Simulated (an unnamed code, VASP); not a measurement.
# Two plane-wave programs on SiW3

```
CELL_PARAMETERS angstrom
-2.60377 2.64933 2.64933
2.60377 -2.55820 2.55820
2.60377 2.55820 -2.55820
ATOMIC_POSITIONS crystal
Si 0.00000 0.00000 0.00000
W 0.50000 0.50000 0.00000
W 0.50000 0.00000 0.50000
W 0.00000 0.50000 0.50000
```

Change from the starting cell: strain +0.0350 x Voigt [0, 0, 0, 1, 0, 0], atoms carried along.

Alike in both runs: task single point; functional PBE; k mesh 14 × 14 × 14; occupations gaussian, width 0.15 eV; no spin polarisation.

|  | VASP | unnamed code |
| --- | --- | --- |
| version | VASP 6.6.1 | unnamed code |
| potentials or method | VASP PAW PBE potentials, release 64 (Si, W_sv) | scalar-relativistic, plane waves, PAW |
| plane-wave cutoff (eV) | 520 | 420 |
| valence electrons in the cell | 46 | 46 |

|  | VASP | unnamed code | unnamed code less VASP |
| --- | --- | --- | --- |
| gap on the k mesh at the Fermi level (eV) | none | none | - |
| pressure (GPa) | 0.3 | -0.1 | -0.35 |
| traceless stress, the component that is largest in VASP (GPa) | 3.21 | 3.22 | +0.001 |

A gap of «none» marks a metal or a gap that the smearing closes.

Spin-orbit coupling is off throughout.

How long it took:

|  | VASP | unnamed code |
| --- | --- | --- |
| wall time | not given | 34 s |
| run on | 1 core | 1 thread |
| processor | Intel Xeon 6975P-C (Granite Rapids) | Intel Xeon Platinum 8259CL (Skylake/Cascade Lake) |
| launch command | `mpirun -np 1 vasp_std > vasp.out` | `dft run input.yaml --threads 1 --pin off --max-ram 2560MiB --backend cpu --events-out ev --progress --plain --runs-dir out` |

Each run was timed once on a host shared with other jobs, which can slow it. A run may also have computed things that aren't shown. The unnamed code was a development build. These times show the scale of the cost.
